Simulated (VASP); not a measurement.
**LiSe: single point with PBE+D3(BJ)**

The system is LiSe, a slab with vacuum.

```
CELL_PARAMETERS angstrom
3.47915 0.00000 0.00000
0.00000 3.31348 0.00000
0.00000 0.00000 31.26513
ATOMIC_POSITIONS crystal
Li 0.00000 0.00000 0.47732
Li 0.50000 0.50000 0.48221
Se 0.00000 0.50000 0.53883
Se 0.50000 0.00000 0.42071
```

This cell differs from its parent crystal: strain along x +0.050, then relaxed in part.

```yaml
Program: VASP 6.6.1
Task: single point
Functional: PBE
Dispersion: D3(BJ)
Potentials_or_basis: VASP PAW PBE potentials, release 64 (Li_sv, Se)
Cutoff: 520 eV
k_mesh: 12 × 12 × 1
Occupations: gaussian, width 0.1 eV
Spin: no spin polarisation
Dipole_correction: yes
Further_INCAR_settings: ALGO = Normal; EDIFF = 1e-06; NBANDS = 17
```

The largest force is 0.020 eV/Å, the band gap on the k mesh is zero (band 9 reaches -3.06 eV, above the bottom of band 10 at -5.88 eV) and the dispersion energy per atom is -0.220 eV.

Forces on the atoms (eV/Å):
```
Li   0.000  0.000  0.000
Li   0.000  0.000  0.000
Se   0.000  0.000  0.020
Se   0.000  0.000 -0.020
```

Levels at points of the mesh, in eV from the Fermi level:
```csv
k point,band 5,band 6,band 7,band 8,band 9,band 10,band 11,band 12,band 13,band 14
"(0.00, 0.00, 0.00)",-2.80,-1.69,-0.06,0.55,0.66,1.19,4.61,5.26,5.83,6.16
"(0.50, 0.00, 0.00)",-3.42,-3.42,-1.68,-1.68,1.44,1.44,4.86,4.86,7.87,7.87
"(0.00, 0.50, 0.00)",-3.60,-3.60,-1.41,-1.41,0.97,0.97,4.63,4.63,8.08,8.08
"(0.50, 0.50, 0.00)",-2.65,-2.65,-2.19,-2.19,-1.37,-1.37,3.64,3.64,7.42,7.42
```

Wall time 6.4 min on 1 thread of Intel(R) Xeon(R) Platinum 8488C (Sapphire Rapids), on a shared host, peak memory 0.6 GiB.

Caveat: the cell differs from its parent crystal (strain along x +0.050, then relaxed in part).
